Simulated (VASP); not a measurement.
# Al3Pd2 (P1) in VASP: single point with r2SCAN+U

Aim: the single point of Al3Pd2 with r2SCAN+U.

Everything below comes from runs of VASP 6.6.1. Logs are shortened: lines on timing, memory, paths and dates and some standing lists are left out, and cuts for length are marked.

## 1. The cell of the first run

The typed cell holds 5 atoms: a = 5.139 Å, b = 5.382 Å, c = 4.386 Å, α = 93.12°, β = 93.25°, γ = 61.30°.

## 2. Single point, r2SCAN+U

File POSCAR:

```
Al3Pd2
1.0
    2.5618750000      4.4520940000     -0.1527380000
   -2.8038590000      4.5918030000     -0.1512490000
   -0.0011550000     -0.1361660000      4.3836780000
Pd Al
2 3
Direct
    0.3268620000      0.3408160000      0.0038340000
    0.6680060000      0.6747320000      0.9939560000
    0.4847870000      0.4987720000      0.4898310000
    0.5085580000      0.9957230000      0.5026250000
    0.0010200000      0.4925200000      0.5059630000
```

File INCAR.step1:

```
  ALGO = Normal
  EDIFF = 1E-5
  ENCUT = 440
  GGA = PE
  GGA_COMPAT = F
  ISMEAR = -1
  LASPH = T
  LCHARG = F
  LDAU = T
  LDAUJ = 0 0
  LDAUL = 2 -1
  LDAUTYPE = 2
  LDAUU = 3.13 0
  LMAXMIX = 4
  LREAL = F
  LWAVE = T
  NBANDS = 22
  NELM = 200
  PREC = Accurate
  SIGMA = 0.1
```

File INCAR.step2:

```
  ALGO = Normal
  EDIFF = 1E-6
  ENCUT = 440
  GGA_COMPAT = F
  ISIF = 2
  ISMEAR = -1
  ISTART = 1
  LASPH = T
  LCHARG = F
  LDAU = T
  LDAUJ = 0 0
  LDAUL = 2 -1
  LDAUPRINT = 1
  LDAUTYPE = 2
  LDAUU = 3.13 0
  LMAXMIX = 4
  LMIXTAU = T
  LREAL = F
  LWAVE = F
  METAGGA = R2SCAN
  NBANDS = 22
  NELM = 200
  PREC = Accurate
  SIGMA = 0.1
```

File KPOINTS:

```
Automatic mesh
0
Gamma
  4 4 4
  0.5 0 0.5
```

Potentials or basis: VASP PAW PBE potentials, release 64 (Pd, Al).

Started as:

```
$ cat potpaw_PBE.64/Pd/POTCAR potpaw_PBE.64/Al/POTCAR > POTCAR
$ cp INCAR.step1 INCAR
$ mpirun -np 1 vasp_std > vasp.out
$ cp INCAR.step2 INCAR
$ mpirun -np 1 vasp_std > vasp.out
```

OUTCAR:

```text
EDIFF = 1E-6
   ENCUT = 440
   ISIF = 2
   ISMEAR = -1
   ISTART = 1
   LASPH = T
   LREAL = F
   METAGGA = R2SCAN
   NELM = 200
   PREC = Accurate

 ion  position               nearest neighbor table
   1  0.327  0.341  0.004-   3 2.49   5 2.59   5 2.69   4 2.70   3 2.75   4 2.77   2 2.97   2 3.06
                             2 3.14
   2  0.668  0.675  0.994-   5 2.65   4 2.66   3 2.66   5 2.67   4 2.67   3 2.80   1 2.97   1 3.06
                             1 3.14
   3  0.485  0.499  0.490-   1 2.49   5 2.51   5 2.63   4 2.65   2 2.66   4 2.73   1 2.75   2 2.80

   4  0.509  0.996  0.503-   3 2.65   2 2.66   2 2.67   5 2.68   5 2.69   1 2.70   3 2.73   1 2.77

   5  0.001  0.493  0.506-   3 2.51   1 2.59   3 2.63   2 2.65   2 2.67   4 2.68   1 2.69   4 2.69

  LATTYP: Found a triclinic cell.
 ALAT       =     5.3823002836
 B/A-ratio  =     0.9972599883
 C/A-ratio  =     0.8148546548
 COS(alpha) =     0.0002675716
 COS(beta)  =     0.0544376368
 COS(gamma) =     0.5429619846

  Lattice vectors:

 A1 = (   2.8038590000,  -4.5918030000,   0.1512490000)
 A2 = (   5.3657340000,  -0.1397090000,  -0.0014890000)
 A3 = (  -0.0011550000,  -0.1361660000,   4.3836780000)

Analysis of symmetry for initial positions (statically):
=====================================================================
 Subroutine PRICEL returns:
 Original cell was already a primitive cell.

 Routine SETGRP: Setting up the symmetry group for a
 triclinic supercell.

 Subroutine GETGRP returns: Found  1 space group operations
 (whereof  1 operations were pure point group operations)
 out of a pool of  2 trial point group operations.

The static configuration has the point symmetry C_1 .

Analysis of symmetry for dynamics (positions and initial velocities):
=====================================================================
 Subroutine PRICEL returns:
 Original cell was already a primitive cell.

 Routine SETGRP: Setting up the symmetry group for a
 triclinic supercell.

 Subroutine GETGRP returns: Found  1 space group operations
 (whereof  1 operations were pure point group operations)
 out of a pool of  2 trial point group operations.

The dynamic configuration has the point symmetry C_1 .

 Subroutine INISYM returns: Found  1 space group operations
 (whereof  1 operations are pure point group operations),
 and found     1 'primitive' translations

----------------------------------------------------------------------------------------

                                     Primitive cell

  volume of cell :     106.1785

  direct lattice vectors                    reciprocal lattice vectors
     2.561875000  4.452094000 -0.152738000     0.189382918  0.115761588  0.003645690
    -2.803859000  4.591803000 -0.151249000    -0.183612992  0.105767745  0.003236985
    -0.001155000 -0.136166000  4.383678000     0.000263406  0.007682695  0.228357654

  length of vectors
     5.138839694  5.382300284  4.385792439     0.221990824  0.211922214  0.228487005

  position of ions in fractional coordinates (direct lattice)
     0.326862000  0.340816000  0.003834000
     0.668006000  0.674732000  0.993956000
     0.484787000  0.498772000  0.489831000
     0.508558000  0.995723000  0.502625000
     0.001020000  0.492520000  0.505963000

  ion indices of the primitive-cell ions
   primitive index   ion index
                 1           1
                 2           2
                 3           3
                 4           4
                 5           5

----------------------------------------------------------------------------------------

 KPOINTS: Automatic mesh

Automatic generation of k-mesh.
 Grid dimensions read from file:
 generate k-points for:    4    4    4

 Generating k-lattice:

  Cartesian coordinates                     Fractional coordinates (reciprocal lattice)
[... 61 lines left out ...]
   LREAL  =      F    real-space projection
   EDIFFG = 0.1E-04   stopping-criterion for IOM
   NSW    =      0    number of steps for IOM
   IBRION =     -1    ionic relax: 0-MD 1-quasi-New 2-CG
   NFREE  =      0    steps in history (QN), initial steepest desc. (CG)
   ISIF   =      2    stress and relaxation
   ISYM   =      2    0-nonsym 1-usesym 2-fastsym
   POTIM  = 0.5000    time-step for ionic-motion
   TEBEG  =    0.0;   TEEND  =   0.0 temperature during run
   PSTRESS=    0.0 pullay stress
   NELECT =      29.0000    total number of electrons
   NUPDOWN=      -1.0000    fix difference up-down
   EMIN   =  10.00;   EMAX   =-10.00  energy-range for DOS
   EFERMI =   0.00;   METHOD = LEGACY
   ISMEAR =    -1;   SIGMA  =   0.10  broadening in eV -4-tet -1-fermi 0-gaus
   EFERMI_NEDOS =   21; number of points for ismear=-14 and -15
   IALGO  =     38    algorithm
   IMIX   =      4    mixing-type and parameters
     AMIX     =   0.40;   BMIX     =  1.00
     AMIX_MAG =   1.60;   BMIX_MAG =  1.00
  volume/ion in A,a.u.               =      21.24       143.31
  Fermi-wavevector in a.u.,A,eV,Ry     =   1.062173  2.007216 15.350254  1.128212
  Thomas-Fermi vector in A             =   2.197615
   LORBIT       =      0    0 simple, 1 ext, 2 COOP (PROOUT), +10 PAW based schemes
 LDA+U is selected, type is set to LDAUTYPE =  2
   angular momentum for each species LDAUL =     2   -1
   U (eV)           for each species LDAUU =   3.1  0.0
   J (eV)           for each species LDAUJ =   0.0  0.0
   METAGGA = R2SCAN    functional components
   LHFCALC =     F    Hartree Fock is set to
   AEXX    =    0.0000 exact exchange contribution
   IVDW    =     0    specifies the selected vdW correction
   LEPSILON=     F    determine dielectric tensor
   LRPA    =     F    only Hartree local field effects (RPA)
 non-spin polarized calculation
  energy-cutoff  :      440.00
  volume of cell :      106.18
 maximum number of plane-waves:      2241
   NGX = 17   NGY = 19   NGZ = 15

atom =   1  type =  1  l = 2

 onsite density matrix

spin component  1

  0.9144 -0.0001  0.0036 -0.0014 -0.0013
 -0.0001  0.8660 -0.0007  0.0020  0.0005
  0.0036 -0.0007  0.8866  0.0007  0.0008
 -0.0014  0.0020  0.0007  0.8632 -0.0001
 -0.0013  0.0005  0.0008 -0.0001  0.9122

spin component  2

  0.9144 -0.0001  0.0036 -0.0014 -0.0013
 -0.0001  0.8660 -0.0007  0.0020  0.0005
  0.0036 -0.0007  0.8866  0.0007  0.0008
 -0.0014  0.0020  0.0007  0.8632 -0.0001
 -0.0013  0.0005  0.0008 -0.0001  0.9122

 occupancies and eigenvectors

  o =  0.8621  v = -0.0264  0.4522  0.0424 -0.8905 -0.0075  0.0000  0.0000  0.0000  0.0000  0.0000      0.0000  0.0000  0.0000  0.0000  0.0000  0.0000  0.0000  0.0000  0.0000  0.0000
  o =  0.8621  v =  0.0000  0.0000  0.0000  0.0000  0.0000 -0.0264  0.4522  0.0424 -0.8905 -0.0075      0.0000  0.0000  0.0000  0.0000  0.0000  0.0000  0.0000  0.0000  0.0000  0.0000
  o =  0.8670  v = -0.0129 -0.8912 -0.0154 -0.4530  0.0086  0.0000  0.0000  0.0000  0.0000  0.0000      0.0000  0.0000  0.0000  0.0000  0.0000  0.0000  0.0000  0.0000  0.0000  0.0000
  o =  0.8670  v =  0.0000  0.0000  0.0000  0.0000  0.0000 -0.0129 -0.8912 -0.0154 -0.4530  0.0086      0.0000  0.0000  0.0000  0.0000  0.0000  0.0000  0.0000  0.0000  0.0000  0.0000
  o =  0.8862  v =  0.1259  0.0331 -0.9902 -0.0344  0.0366  0.0000  0.0000  0.0000  0.0000  0.0000      0.0000  0.0000  0.0000  0.0000  0.0000  0.0000  0.0000  0.0000  0.0000  0.0000
  o =  0.8862  v =  0.0000  0.0000  0.0000  0.0000  0.0000  0.1259  0.0331 -0.9902 -0.0344  0.0366      0.0000  0.0000  0.0000  0.0000  0.0000  0.0000  0.0000  0.0000  0.0000  0.0000
  o =  0.9118  v =  0.0000  0.0000  0.0000  0.0000  0.0000  0.3495  0.0079  0.0795 -0.0105  0.9335      0.0000  0.0000  0.0000  0.0000  0.0000  0.0000  0.0000  0.0000  0.0000  0.0000
  o =  0.9118  v =  0.3495  0.0079  0.0795 -0.0105  0.9335  0.0000  0.0000  0.0000  0.0000  0.0000      0.0000  0.0000  0.0000  0.0000  0.0000  0.0000  0.0000  0.0000  0.0000  0.0000
  o =  0.9153  v =  0.0000  0.0000  0.0000  0.0000  0.0000 -0.9280  0.0070 -0.1054  0.0231  0.3566      0.0000  0.0000  0.0000  0.0000  0.0000  0.0000  0.0000  0.0000  0.0000  0.0000
  o =  0.9153  v = -0.9280  0.0070 -0.1054  0.0231  0.3566  0.0000  0.0000  0.0000  0.0000  0.0000      0.0000  0.0000  0.0000  0.0000  0.0000  0.0000  0.0000  0.0000  0.0000  0.0000

atom =   2  type =  1  l = 2

 onsite density matrix

spin component  1

  0.9155  0.0001  0.0041  0.0002 -0.0016
  0.0001  0.8632 -0.0021  0.0017 -0.0009
  0.0041 -0.0021  0.8860  0.0003  0.0007
  0.0002  0.0017  0.0003  0.8635  0.0001
 -0.0016 -0.0009  0.0007  0.0001  0.9105

spin component  2

  0.9155  0.0001  0.0041  0.0002 -0.0016
  0.0001  0.8632 -0.0021  0.0017 -0.0009
  0.0041 -0.0021  0.8860  0.0003  0.0007
  0.0002  0.0017  0.0003  0.8635  0.0001
 -0.0016 -0.0009  0.0007  0.0001  0.9105

 occupancies and eigenvectors

  o =  0.8615  v = -0.0041  0.7596  0.0740 -0.6460  0.0136  0.0000  0.0000  0.0000  0.0000  0.0000      0.0000  0.0000  0.0000  0.0000  0.0000  0.0000  0.0000  0.0000  0.0000  0.0000
  o =  0.8615  v =  0.0000  0.0000  0.0000  0.0000  0.0000 -0.0041  0.7596  0.0740 -0.6460  0.0136      0.0000  0.0000  0.0000  0.0000  0.0000  0.0000  0.0000  0.0000  0.0000  0.0000
  o =  0.8650  v =  0.0083 -0.6435 -0.0557 -0.7633 -0.0094  0.0000  0.0000  0.0000  0.0000  0.0000      0.0000  0.0000  0.0000  0.0000  0.0000  0.0000  0.0000  0.0000  0.0000  0.0000
  o =  0.8650  v =  0.0000  0.0000  0.0000  0.0000  0.0000  0.0083 -0.6435 -0.0557 -0.7633 -0.0094      0.0000  0.0000  0.0000  0.0000  0.0000  0.0000  0.0000  0.0000  0.0000  0.0000
  o =  0.8856  v =  0.0000  0.0000  0.0000  0.0000  0.0000  0.1371  0.0920 -0.9854 -0.0047  0.0403      0.0000  0.0000  0.0000  0.0000  0.0000  0.0000  0.0000  0.0000  0.0000  0.0000
  o =  0.8856  v =  0.1371  0.0920 -0.9854 -0.0047  0.0403  0.0000  0.0000  0.0000  0.0000  0.0000      0.0000  0.0000  0.0000  0.0000  0.0000  0.0000  0.0000  0.0000  0.0000  0.0000
  o =  0.9102  v =  0.0000  0.0000  0.0000  0.0000  0.0000 -0.2301  0.0206 -0.0697 -0.0028 -0.9704      0.0000  0.0000  0.0000  0.0000  0.0000  0.0000  0.0000  0.0000  0.0000  0.0000
  o =  0.9102  v = -0.2301  0.0206 -0.0697 -0.0028 -0.9704  0.0000  0.0000  0.0000  0.0000  0.0000      0.0000  0.0000  0.0000  0.0000  0.0000  0.0000  0.0000  0.0000  0.0000  0.0000
  o =  0.9164  v =  0.0000  0.0000  0.0000  0.0000  0.0000 -0.9634 -0.0006 -0.1243 -0.0039  0.2373      0.0000  0.0000  0.0000  0.0000  0.0000  0.0000  0.0000  0.0000  0.0000  0.0000
  o =  0.9164  v = -0.9634 -0.0006 -0.1243 -0.0039  0.2373  0.0000  0.0000  0.0000  0.0000  0.0000      0.0000  0.0000  0.0000  0.0000  0.0000  0.0000  0.0000  0.0000  0.0000  0.0000

 number of electron      28.9999998 magnetization

 Free energy of the ion-electron system (eV)
  ---------------------------------------------------
  ext. energy  EPLUGINS =         0.00000000
  ---------------------------------------------------
  free energy    TOTEN  =       -63.37149868 eV

  energy without entropy =      -63.28926462  energy(sigma->0) =      -63.33038165

 E-fermi :   4.9419     XC(G=0): -10.1779

 val. band max:        4.8700749308   @ k =  -0.3750  -0.2500   0.1250
 cond. band min:       5.0043610147   @ k =  -0.3750   0.5000   0.1250
 fundamental gap:      0.1342860839
 Fermi energy:         4.9419283346

 k-point     1 :       0.1250   -0.0000    0.1250
  band No.  band energies     occupation
      1      -4.2535      2.00000
      2      -0.9733      2.00000
      3       0.5294      2.00000
      4       0.5631      2.00000
      5       0.9710      2.00000
      6       1.2094      2.00000
[... 589 lines left out ...]
     21      11.0855      0.00000
     22      11.7329      0.00000

 [... further k-points ...]
[... 5 lines left out ...]
  --------------------------------------------------------------------------------------
  -------------------------------------------------------------------------------------
  Total       -1.3366661     -0.5341431    -10.1177919      0.9715591      0.7474612      0.0743747
  in kB      -20.1695868     -8.0599376   -152.6721460     14.6603149     11.2787958      1.1222756
  external PRESSURE =     -60.3005568 kB  Pullay stress =       0.0000000 kB

 VOLUME and BASIS-vectors are now :
 -----------------------------------------------------------------------------
  energy-cutoff  :      440.00
  volume of cell :      106.18
      direct lattice vectors                 reciprocal lattice vectors
     2.561875000  4.452094000 -0.152738000     0.189382918  0.115761588  0.003645690
    -2.803859000  4.591803000 -0.151249000    -0.183612992  0.105767745  0.003236985
    -0.001155000 -0.136166000  4.383678000     0.000263406  0.007682695  0.228357654

 POSITION                                       TOTAL-FORCE (eV/Angst)
 -----------------------------------------------------------------------------------
     -0.11822      3.01966     -0.08467         0.136477     -0.185082     -0.141027
     -0.18165      5.93692      4.15310         0.041241     -0.113638      0.003707
     -0.15709      4.38188      1.99778         0.108215      0.837779      0.209446
     -1.48959      6.76787      1.97507        -0.002718     -0.086802     -0.003445
     -1.37893      2.19720      2.14333        -0.283215     -0.452258     -0.068681
 -----------------------------------------------------------------------------------
    total drift:                                0.000419     -0.000295      0.000877

  FREE ENERGIE OF THE ION-ELECTRON SYSTEM (eV)
  ---------------------------------------------------
  free  energy   TOTEN  =       -63.3714986842 eV

  energy  without entropy=      -63.2892646154  energy(sigma->0) =      -63.33038165
```

Run time: 4.5 min. Hardware: 1 thread of Intel Xeon 8481C, shared host; peak memory 0.23 GiB.

Results:

```
Free energy            : -63.3715 eV
Pressure               : -6.0 GPa
Largest force          : 0.870 eV/Å
Band gap on the k mesh : zero (an odd number of electrons rules out a gap without spin polarisation)
```

Forces in eV/Å, atoms in the order of the input:
```
Pd   0.136 -0.185 -0.141
Pd   0.041 -0.114  0.004
Al   0.108  0.838  0.209
Al  -0.003 -0.087 -0.003
Al  -0.283 -0.452 -0.069
```

Eigenvalues of the final occupation matrices:
| site | spin | trace | eigenvalues |
| --- | --- | --- | --- |
| site 1 d | 1 | 4.44 | 0.86 0.87 0.89 0.91 0.92 |
| site 1 d | 2 | 4.44 | 0.86 0.87 0.89 0.91 0.92 |
| site 2 d | 1 | 4.44 | 0.86 0.86 0.89 0.91 0.92 |
| site 2 d | 2 | 4.44 | 0.86 0.86 0.89 0.91 0.92 |

Caveat: the stress differs along the axes, from -15 to -1 GPa; the PAW data sets were made with another functional, which shifts forces and pressure a little; U without spin polarisation on a metal has little footing; the U is typed as a test and isn't derived for this compound.

The gap in the log of VASP goes by the Fermi energy; the results here count the filled bands.